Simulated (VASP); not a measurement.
Set up this calculation in VASP 6.6.1, as the native input.

```yaml
Task: single point
Functional: LDA
Potentials_or_basis: VASP PAW LDA potentials, release 64 (Zr_sv, O)
Cutoff: 600 eV
k_mesh: 4 × 4 × 4
Occupations: gaussian, width 0.1 eV
Spin: no spin polarisation
Dipole_correction: no
Further_INCAR_settings: ALGO = Normal; EDIFF = 1e-06; NBANDS = 60
```

The structure of ZrO2 lies in POSCAR:

```
ZrO2
1.0
    5.2182770194      0.0000000000      0.0000000000
    0.0000000000      5.0171691682      0.0000000000
    0.0000000000      0.0000000000      5.0386317712
Zr O
4 8
Direct
    0.0305958794      0.7329711277      0.7483879236
    0.5305958794      0.2670288723      0.7483879236
    0.9694041206      0.2670288723      0.2483879236
    0.4694041206      0.7329711277      0.2483879236
    0.2311907042      0.4625964783      0.5010351479
    0.3660657711      0.9310488733      0.6065779185
    0.8660657711      0.0689511267      0.6065779185
    0.7311907042      0.5374035217      0.5010351479
    0.1339342289      0.9310488733      0.1065779185
    0.7688092958      0.5374035217      0.0010351479
    0.6339342289      0.0689511267      0.1065779185
    0.2688092958      0.4625964783      0.0010351479
```

These files were run (other wordings do the same):

INCAR

```
SYSTEM = ZrO2
PREC     = Accurate       ! precision mode
ENCUT    = 600            ! plane-wave cutoff, eV
EDIFF    = 1E-6           ! SCF threshold, eV
ISMEAR   = 0              ! smearing method
SIGMA    = 0.1            ! smearing width, eV
LREAL    = .FALSE.        ! projectors in reciprocal space
LASPH    = .TRUE.         ! aspherical terms in the spheres
NELM     = 120            ! most SCF steps
ALGO     = Normal         ! electronic algorithm
ISIF     = 2              ! what is computed and relaxed
LWAVE    = .FALSE.        ! write WAVECAR
LCHARG   = .FALSE.        ! write CHGCAR
NBANDS   = 60             ! bands
GGA_COMPAT= .FALSE.
```

KPOINTS

```
regular mesh
0
G
  4 4 4
  0 0 0
```

Potentials or basis: VASP PAW LDA potentials, release 64 (Zr_sv, O).

Command:

```console
$ cat potpaw_LDA.64/Zr_sv/POTCAR potpaw_LDA.64/O/POTCAR > POTCAR
$ mpirun -np 1 vasp_std > vasp.out
```

It gave:

```
Pressure               : 0.3 GPa
Largest force          : 0.066 eV/Å
Band gap on the k mesh : 3.89 eV (least direct gap 4.00 eV)
```

It took 2.5 min on 1 thread of Oxide Virtual Turin-like Processor, on a shared host, peak memory 0.28 GiB.
